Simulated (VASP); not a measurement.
Au: single point with PBE

The system is Au.

```xyz
2
Lattice="0.0000 3.0594 3.0594 3.0594 0.0000 3.0594 3.0594 3.0594 0.0000" Properties=species:S:1:pos:R:3 pbc="T T T"
Au    0.0000    0.0000    0.0000
Au    1.5297    1.5297    1.5297
```

This isn't the form of Au at room conditions, which is fcc.

* Program: VASP 6.6.1
* Task: single point
* Functional: PBE
* Potentials or basis: VASP PAW PBE potentials, release 64 (Au)
* Cutoff: 500 eV
* k mesh: 12 × 12 × 12
* Occupations: gaussian, width 0.1 eV
* Spin: no spin polarisation
* Dipole correction: no
* Further INCAR settings: ALGO = Normal; EDIFF = 1e-06; NBANDS = 18

```json
{"Pressure": "1.2 GPa", "Band gap on the k mesh": "zero (bands 11 and 12 overlap by 0.65 eV)"}
```

Levels at points of the mesh, in eV from the Fermi level:
| k point | band 8 | band 9 | band 10 | band 11 | band 12 | band 13 | band 14 | band 15 |
| --- | --- | --- | --- | --- | --- | --- | --- | --- |
| (0.00, 0.00, 0.00) | -2.28 | -2.28 | -1.28 | -1.28 | 8.60 | 9.58 | 9.58 | 9.58 |
| (0.50, 0.00, 0.00) | -2.04 | -1.41 | -1.41 | -0.83 | -0.38 | 6.77 | 6.77 | 8.77 |
| (0.50, 0.50, 0.00) | -2.76 | -1.24 | -1.24 | 0.26 | 0.26 | 3.75 | 3.75 | 8.03 |

It took 38 s on 1 thread of Intel Xeon 8481C (shared host), peak memory 0.21 GiB.

Caveat: spin-orbit coupling is left out, which moves the levels of the heavy elements.
